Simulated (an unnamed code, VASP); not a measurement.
## Si2W: VASP beside the unnamed code

Contents of INCAR:

```
PREC = Accurate
ENCUT = 500
EDIFF = 1E-7
ISMEAR = 0
SIGMA = 0.1
LREAL = False
LASPH = True
NELM = 120
ALGO = Normal
ISIF = 3
LWAVE = False
LCHARG = False
GGA = PE
IBRION = 2
NSW = 90
EDIFFG = -0.04
GGA_COMPAT = False
NELMIN = 4
KPAR = 8
```

The input KPOINTS:

```
regular mesh
0
Gamma
  6 6 4
```

The input POSCAR:

```
Si2W
1.0
    5.2422917671      0.0000000000      0.0000000000
   -2.6211458836      4.5399578443      0.0000000000
    0.0000000000      0.0000000000      5.7672692887
Si W
6 3
Direct
    0.4150000000      0.2720000000      0.2130000000
    0.7280000000      0.1430000000      0.5463333333
    0.8570000000      0.5850000000      0.8796666667
    0.2720000000      0.4150000000      0.7870000000
    0.1430000000      0.7280000000      0.4536666667
    0.5850000000      0.8570000000      0.1203333333
    0.4650000000      0.0000000000      0.3333333333
    0.0000000000      0.4650000000      0.6666666667
    0.5350000000      0.5350000000      0.0000000000
```

Input for the unnamed code:

```yaml
crystal:
  lattice:
    - [5.2422917671, 0.0, 0.0]
    - [-2.6211458836, 4.5399578443, 0.0]
    - [0.0, 0.0, 5.7672692887]
  atoms:
    - { symbol: Si, position: [0.415, 0.272, 0.213] }
    - { symbol: Si, position: [0.728, 0.143, 0.5463333333] }
    - { symbol: Si, position: [0.857, 0.585, 0.8796666667] }
    - { symbol: Si, position: [0.272, 0.415, 0.787] }
    - { symbol: Si, position: [0.143, 0.728, 0.4536666667] }
    - { symbol: Si, position: [0.585, 0.857, 0.1203333333] }
    - { symbol: W, position: [0.465, 0.0, 0.3333333333] }
    - { symbol: W, position: [0.0, 0.465, 0.6666666667] }
    - { symbol: W, position: [0.535, 0.535, 0.0] }
basis:
  ecutwfc: 420
kpoints:
  mp_grid: { grid: [6, 6, 4] }
hamiltonian:
  xc: pbe
scf:
  occupations: { method: gaussian, width: 0.1 }
  lower_state_search: "off"
output:
  forces: true
  stress: true
  eigenvalues: true
relax:
  adjacent_minimum: "off"
  f_tol: 0.04
  max_steps: 70
  cell: { stress_tol: 0.4 }
```

Alike in both runs: task relaxation of cell and atoms; functional PBE; k mesh 6 × 6 × 4; occupations gaussian, width 0.1 eV; no spin polarisation.

```csv
,VASP,unnamed code
version,VASP 6.6.1,unnamed code
potentials or method,"VASP PAW PBE potentials, release 64 (Si, W_sv)","scalar-relativistic, plane waves, PAW"
plane-wave cutoff (eV),500,420
valence electrons in the cell,66,66
```

```tsv
	VASP	unnamed code	unnamed code less VASP
gap on the k mesh at the Fermi level, each at its own relaxed structure (eV)	0.01	0.01	+0.002
relaxed volume (Å³/atom)	13.62	13.62	+0.001
relaxed length of the cell vector where the two differ most in proportion (Å)	6.639	6.641	+0.0023
```

Neither program's run includes spin-orbit coupling.

Time and hardware:

- unnamed code: 231 s of wall time on 1 thread of an Arm Neoverse V2, started by `dft run input.yaml --threads 1 --pin off --max-ram 2560MiB --backend cpu --events-out ev --progress --plain --runs-dir out`.

Each run was timed once on a host shared with other jobs, which can slow it. The unnamed code's time covers its whole relaxation, of 14 steps. The unnamed code was a development build. These times show the scale of the cost.
